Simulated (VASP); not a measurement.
Here is a VASP 6.6.1 calculation.

INCAR

```
PREC     = Accurate       # precision mode
ENCUT    = 600            # plane-wave cutoff, eV
EDIFF    = 1E-6           # SCF threshold, eV
ISMEAR   = 0              # smearing method
SIGMA    = 0.1            # smearing width, eV
LREAL    = F              # projectors in reciprocal space
LASPH    = T              # aspherical terms in the spheres
NELM     = 120            # most SCF steps
ALGO     = Normal         # electronic algorithm
ISIF     = 2              # what is computed and relaxed
LWAVE    = F              # write WAVECAR
LCHARG   = F              # write CHGCAR
GGA      = PS             # functional
NBANDS   = 10             # bands
GGA_COMPAT= F
```

File KPOINTS:

```
Automatic mesh
0
Gamma
  28 28 28
```

Contents of POSCAR:

```
Os
1.0
    0.0000000000      1.9102056067      1.9102056067
    1.9102056067      0.0000000000      1.9102056067
    1.9102056067      1.9102056067      0.0000000000
Os
1
Direct
    0.0000000000      0.0000000000      0.0000000000
```

Potentials or basis: VASP PAW PBE potentials, release 64 (Os).

Run with:

```bash
$ cat potpaw_PBE.64/Os/POTCAR > POTCAR
$ mpirun -np 1 vasp_std > vasp.out
```

Q: What does it give for the pressure?

A: 0.7 GPa.

Q: Estimate the band gap on the k mesh.

A: Zero (bands 4 and 5 overlap by 4.03 eV).

Caveat: the PAW data sets were made with another functional, which shifts forces and pressure a little; spin-orbit coupling is left out, which moves the levels of the heavy elements.

Cost: the PBEsol single point behind this needed 79 s of wall time on one MPI rank of Intel Xeon 8481C. The host was shared with other jobs.
